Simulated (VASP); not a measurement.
Write the native input for VASP 6.6.1 that does the following.

| Property | Result |
| --- | --- |
| Task | single point |
| Functional | PBE |
| Potentials or basis | VASP PAW PBE potentials, release 64 (Lu, Zn, Ge_d) |
| Cutoff | 620 eV |
| k mesh | 6 × 6 × 8 |
| Occupations | gaussian, width 0.1 eV |
| Spin | no spin polarisation |
| Dipole correction | no |
| Second try | not_converged |
| Further INCAR settings | ALGO = All; EDIFF = 1e-06; NBANDS = 66 |

The structure of Lu3Zn2Ge lies in POSCAR:

```
Lu3Zn2Ge
1.0
    6.4527797037      0.0000000000      0.0000000000
   -3.2263898519      5.5882711485      0.0000000000
    0.0000000000      0.0000000000      4.4025977044
Lu Zn Ge
3 2 1
Direct
    0.5000000000      0.0000000000      0.5000000000
    0.0000000000      0.5000000000      0.5000000000
    0.5000000000      0.5000000000      0.5000000000
    0.6666666667      0.3333333333      0.0000000000
    0.3333333333      0.6666666667      0.0000000000
    0.0000000000      0.0000000000      0.0000000000
```

The cell was generated, and may not be a known phase.

These files were run (other wordings do the same):

INCAR

```
ALGO = All ; EDIFF = 1E-6
ENCUT = 620 ; GGA = PE
GGA_COMPAT = False ; ISEARCH = 1
ISIF = 2 ; ISMEAR = 0
KPAR = 4 ; LASPH = True
LCHARG = False ; LREAL = False
LWAVE = False ; NBANDS = 66
NELM = 300 ; PREC = Accurate
SIGMA = 0.1
```

KPOINTS

```
k-points
0
Gamma
  6 6 8
```

Potentials or basis: VASP PAW PBE potentials, release 64 (Lu, Zn, Ge_d).

Run with:

```bash
$ cat potpaw_PBE.64/Lu/POTCAR potpaw_PBE.64/Zn/POTCAR potpaw_PBE.64/Ge_d/POTCAR > POTCAR
$ mpirun -np 4 vasp_std > vasp.out
```

Results of the run:

```
Pressure               : 0.2 GPa
Band gap on the k mesh : zero (an odd number of electrons rules out a gap without spin polarisation)
```

Caveat: spin-orbit coupling is left out, which moves the levels of the heavy elements.

It took 10 min on 4 MPI ranks on AMD EPYC 7R43 64-Core Processor (Zen 3) (shared host), peak memory 0.99 GiB a rank.
